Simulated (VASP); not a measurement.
Here is a VASP 6.6.1 calculation.

File INCAR:

```
SYSTEM = CdSe
PREC = Accurate ; ENCUT = 500
EDIFF = 1E-6 ; ISMEAR = 0
SIGMA = 0.02 ; LREAL = .False.
LASPH = .True. ; NELM = 120
ALGO = Normal ; ISIF = 2
LWAVE = .False. ; LCHARG = .False.
GGA = CA ; NBANDS = 26
GGA_COMPAT = .False.
```

KPOINTS

```
Automatic mesh
0
Gamma
  9 9 4
  0 0 0
```

POSCAR

```
CdSe
1.0
    4.2315821836      0.0000000000      0.0000000000
   -2.1157910918      3.6646576692      0.0000000000
    0.0000000000      0.0000000000      7.0452034395
Cd Se
2 2
Direct
    0.3333333333      0.6666666667      0.0023179957
    0.6666666667      0.3333333333      0.5023179957
    0.3333333333      0.6666666667      0.3736820043
    0.6666666667      0.3333333333      0.8736820043
```

Potentials or basis: VASP PAW LDA potentials, release 64 (Cd, Se).

Command:

```sh
$ cat potpaw_LDA.64/Cd/POTCAR potpaw_LDA.64/Se/POTCAR > POTCAR
$ mpirun -np 1 vasp_std > vasp.out
```

**Question.** What does it give for the largest force?

**Answer.** 0.003 eV/Å.

**Question.** What does it give for the pressure?

**Answer.** 0.0 GPa.

**Question.** Estimate the band gap on the k mesh.

**Answer.** 0.44 eV.

Forces in eV/Å, atoms in the order of the input:
```
Cd   0.000  0.000  0.003
Cd   0.000  0.000  0.003
Se   0.000  0.000 -0.003
Se   0.000  0.000 -0.003
```

Caveat: the cell differs from its parent crystal (strained cell); semilocal functionals underestimate gaps, and a narrow one can read as zero.

Run time: the LDA single point behind this (4 atoms in its input) took 2.3 min of wall time on one MPI rank of Intel Xeon 8259CL. The host was shared with other jobs.
